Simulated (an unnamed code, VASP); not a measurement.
## Si5C in VASP and in the unnamed code

```
CELL_PARAMETERS angstrom
2.75690 0.00000 0.00000
0.00000 2.75690 0.00000
0.00000 0.00000 9.98189
ATOMIC_POSITIONS crystal
Si 0.50000 0.50000 0.11792
Si 0.00000 0.00000 0.31531
Si 0.50000 0.50000 0.50000
Si 0.00000 0.00000 0.68469
Si 0.50000 0.50000 0.88208
C 0.00000 0.00000 0.00000
```

Alike in both runs: functional PBE; k mesh 14 × 14 × 4; occupations gaussian, width 0.1 eV; no spin polarisation.

The unnamed code relaxed the structure, and its values are those at the end. VASP's run is a single point on that final structure, the one shown.

|  | VASP | unnamed code |
| --- | --- | --- |
| version | VASP 6.6.1 | unnamed code |
| potentials or method | VASP PAW PBE potentials, release 64 (Si, C) | scalar-relativistic, plane waves, PAW |
| plane-wave cutoff (eV) | 520 | 420 |
| valence electrons in the cell | 24 | 24 |

```csv
,VASP,unnamed code,unnamed code less VASP
gap on the k mesh at the Fermi level (eV),none,none,-
pressure (GPa),0.0,0.0,+0.01
```

A gap of «none» marks a metal or a gap that the smearing closes.

Run times:

- unnamed code: 170 s of wall time on 1 thread of an Intel Xeon at 2.5 GHz (Skylake/Cascade Lake), started by `dft run input.yaml --threads 1 --pin off --max-ram 2560MiB --backend cpu --events-out ev --progress --plain --runs-dir out`.

Each run was timed once on a host shared with other jobs, which can slow it. The unnamed code's time covers its whole relaxation, of 8 steps. The unnamed code was a development build. These times show the scale of the cost.
